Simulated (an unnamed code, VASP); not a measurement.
**One calculation of TaC, two programs**

Contents of INCAR:

```
SYSTEM = TaC
ALGO     = Normal         ! electronic algorithm
EDIFF    = 1E-6           ! SCF threshold, eV
ENCUT    = 600            ! plane-wave cutoff, eV
GGA      = CA             ! functional
GGA_COMPAT= .FALSE.      
ISIF     = 2              ! what is computed and relaxed
ISMEAR   = -1             ! smearing method
LASPH    = .TRUE.         ! aspherical terms in the spheres
LCHARG   = .FALSE.        ! write CHGCAR
LREAL    = .FALSE.        ! projectors in reciprocal space
LWAVE    = .FALSE.        ! write WAVECAR
NBANDS   = 14             ! bands
NELM     = 120            ! most SCF steps
PREC     = Accurate       ! precision mode
SIGMA    = 0.05           ! smearing width, eV
```

Contents of KPOINTS:

```
k-points
0
G
  10 10 10
  0 0 0
```

Contents of POSCAR:

```
TaC
1.0
    0.0000000000      2.2522533547      2.2522533547
    2.2522533547      0.0000000000      2.2522533547
    2.2522533547      2.2522533547      0.0000000000
Ta C
1 1
Direct
    0.0000000000      0.0000000000      0.0000000000
    0.5000000000      0.5000000000      0.5000000000
```

File input.yaml:

```yaml
crystal:
  lattice:
    - [0.0, 2.2522533547, 2.2522533547]
    - [2.2522533547, 0.0, 2.2522533547]
    - [2.2522533547, 2.2522533547, 0.0]
  atoms:
    - { symbol: Ta, position: [0.0, 0.0, 0.0] }
    - { symbol: C, position: [0.5, 0.5, 0.5] }
kpoints:
  mp_grid: { grid: [10, 10, 10] }
scf:
  occupations: { method: fermi_dirac, width: 0.05 }
hamiltonian:
  xc: lda
  pseudopotentials: { kind: all_electron, lapw: { basis_error: 0.001 } }
output:
  forces: true
  stress: true
  eigenvalues: true
```

Change from the starting cell: volume scaled by 1.04.

Alike in both runs: task single point; functional LDA; k mesh 10 × 10 × 10; occupations fermi-dirac, width 0.05 eV; no spin polarisation.

```csv
,VASP,unnamed code
version,VASP 6.6.1,unnamed code
potentials or method,"VASP PAW LDA potentials, release 64 (Ta_pv, C), cutoff 600 eV","all-electron LAPW, scalar-relativistic"
```

|  | VASP | unnamed code | unnamed code less VASP |
| --- | --- | --- | --- |
| gap on the k mesh at the Fermi level (eV) | none | none | - |
| pressure (GPa) | -18.0 | -19.4 | -1.42 |

LDA's correlation is that of Perdew and Zunger in VASP and of Perdew and Wang (1992) in the unnamed code. A gap of «none» marks a metal or a gap that the smearing closes. The unnamed code ran all-electron here, and VASP with PAW potentials.

Spin-orbit coupling is off throughout.

Run times:

|  | VASP | unnamed code |
| --- | --- | --- |
| wall time | not given | 6 s |
| run on | 1 core | 1 thread |
| processor | Intel Xeon Platinum 8488C (Sapphire Rapids) | Intel Xeon 6975P-C (Granite Rapids) |
| launch command | `mpirun -np 1 vasp_std > vasp.out` | `dft run input.yaml --threads 1 --pin off --max-ram 3072MiB --backend cpu --events-out ev --progress --plain --runs-dir out` |

Each time is that of a single run on a host shared with other jobs, which can slow it. A time includes anything else that the run computed. The unnamed code was a development build.
